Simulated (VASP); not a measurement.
# PbSe2: single point with PBE

PbSe2:

```
CELL_PARAMETERS angstrom
0.00000 3.53633 3.53633
3.53633 0.00000 3.53633
3.53633 3.53633 0.00000
ATOMIC_POSITIONS crystal
Pb 0.00000 0.00000 0.00000
Se 0.25000 0.25000 0.25000
Se 0.75000 0.75000 0.75000
```

```
Program             : VASP 6.6.1
Task                : single point
Functional          : PBE
Potentials or basis : VASP PAW PBE potentials, release 64 (Pb_d, Se)
Cutoff              : 500 eV
k mesh              : 4 × 4 × 4
Occupations         : fermi-dirac, width 0.02 eV
Spin                : no spin polarisation
```

The pressure is 1.3 GPa and the band gap on the k mesh is zero (bands 13 and 14 overlap by 1.47 eV).

Levels at points of the mesh, in eV from the Fermi level:
| k point | band 9 | band 10 | band 11 | band 12 | band 13 | band 14 | band 15 | band 16 | band 17 | band 18 |
| --- | --- | --- | --- | --- | --- | --- | --- | --- | --- | --- |
| (0.00, 0.00, 0.00) | -2.07 | -2.07 | -2.07 | -0.90 | -0.90 | -0.90 | 2.57 | 2.57 | 2.57 | 6.64 |
| (0.50, 0.00, 0.00) | -2.42 | -2.42 | -2.33 | -1.38 | -1.38 | 0.61 | 4.44 | 4.44 | 5.59 | 7.11 |
| (0.50, 0.50, 0.00) | -3.72 | -3.72 | -1.22 | 0.45 | 0.45 | 0.76 | 2.94 | 5.69 | 5.69 | 6.58 |

Run time: 14 s on 1 thread of Intel Xeon 8481C, on a shared host, peak memory 0.2 GiB.

Caveat: the k points lie up to 0.38 Å⁻¹ apart, too coarse for converged energies and pressures of a metal; the structure was generated, so it needn't be the stable form of PbSe2; spin-orbit coupling is left out, which moves the levels of the heavy elements.
